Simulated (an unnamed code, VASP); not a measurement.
## Two plane-wave programs on InSe

```
CELL_PARAMETERS angstrom
2.00000 1.15470 8.44000
-2.00000 1.15470 8.44000
0.00000 -2.30940 8.44000
ATOMIC_POSITIONS crystal
In 0.88860 0.88860 0.88860
In 0.00000 0.00000 0.00000
Se 0.17190 0.17190 0.17190
Se 0.38350 0.38350 0.38350
```

Alike in both runs: task relaxation of cell and atoms; functional LDA; k mesh 8 × 8 × 8; occupations fermi-dirac, width 0.05 eV; no spin polarisation.

|  | VASP | unnamed code |
| --- | --- | --- |
| version | VASP 6.6.1 | unnamed code |
| potentials or method | VASP PAW LDA potentials, release 64 (In_d, Se) | unnamed-code PAW |
| plane-wave cutoff (eV) | 500 | 420 |
| valence electrons in the cell | 38 | 58 |

|  | VASP | unnamed code | unnamed code less VASP |
| --- | --- | --- | --- |
| gap on the k mesh at the Fermi level, each at its own relaxed structure (eV) | 0.21 | 0.20 | -0.011 |
| relaxed volume (Å³/atom) | 27.82 | 27.80 | -0.017 |
| relaxed length of the cell vector where the two differ most in proportion (Å) | 8.451 | 8.450 | -0.0009 |

LDA's correlation is that of Perdew and Zunger in VASP and of Perdew and Wang (1992) in the unnamed code. VASP's potentials hold 38 valence electrons a cell and the unnamed code's 58, so a difference there can come from the potentials and not from the codes.

Noted on the unnamed code's run: the plane-wave basis is chosen anew once the cell has moved, so the energies of steps on either side of that aren't comparable.

Run times:

- unnamed code: 111 s of wall time on 2 threads of an Intel Xeon Platinum 8259CL (Skylake/Cascade Lake), started by `dft run input.yaml --threads 2 --pin off --max-ram 5632MiB --backend cpu --events-out ev --progress --plain --runs-dir out`.

Each time is that of a single run on a host shared with other jobs, which can slow it. The unnamed code's time covers its whole relaxation, of 7 steps. The unnamed code was a development build. These times show the scale of the cost.
